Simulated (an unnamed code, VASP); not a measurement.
## SiC in VASP and in the unnamed code

```
Si C
1.0
     0.00000    2.16453    2.16453
     2.16453    0.00000    2.16453
     2.16453    2.16453    0.00000
Si C
1 1
Cartesian
  0.0000 0.0000 0.0000
  1.0823 1.0823 1.0823
```

Alike in both runs: functional LDA; k mesh 10 × 10 × 10; occupations gaussian, width 0.02 eV; no spin polarisation.

The unnamed code relaxed the structure, and its values are those at the end. VASP's run is a single point on that final structure, the one shown.

```csv
,VASP,unnamed code
version,VASP 6.6.1,unnamed code
potentials or method,"VASP PAW LDA potentials, release 64 (Si, C), cutoff 600 eV","scalar-relativistic, plane waves, PAW"
valence electrons in the cell,8,8
```

```tsv
	VASP	unnamed code	unnamed code less VASP
gap on the k mesh at the Fermi level (eV)	1.29	1.30	+0.013
least direct gap on the mesh (eV)	4.52	4.54	+0.017
pressure (GPa)	0.2	0.0	-0.25
```

LDA's correlation is that of Perdew and Zunger in VASP and of Perdew and Wang (1992) in the unnamed code.

Cost of the runs:

- unnamed code: 13 s of wall time on 2 threads of an Intel Xeon at 2.3 GHz, started by `dft run input.yaml --threads 2 --pin off --max-ram 6144MiB --backend cpu --events-out ev --progress --plain --runs-dir out`.

Each run was timed once on a host shared with other jobs, which can slow it. The unnamed code's time covers its whole relaxation, of 7 steps. The unnamed code was a development build.
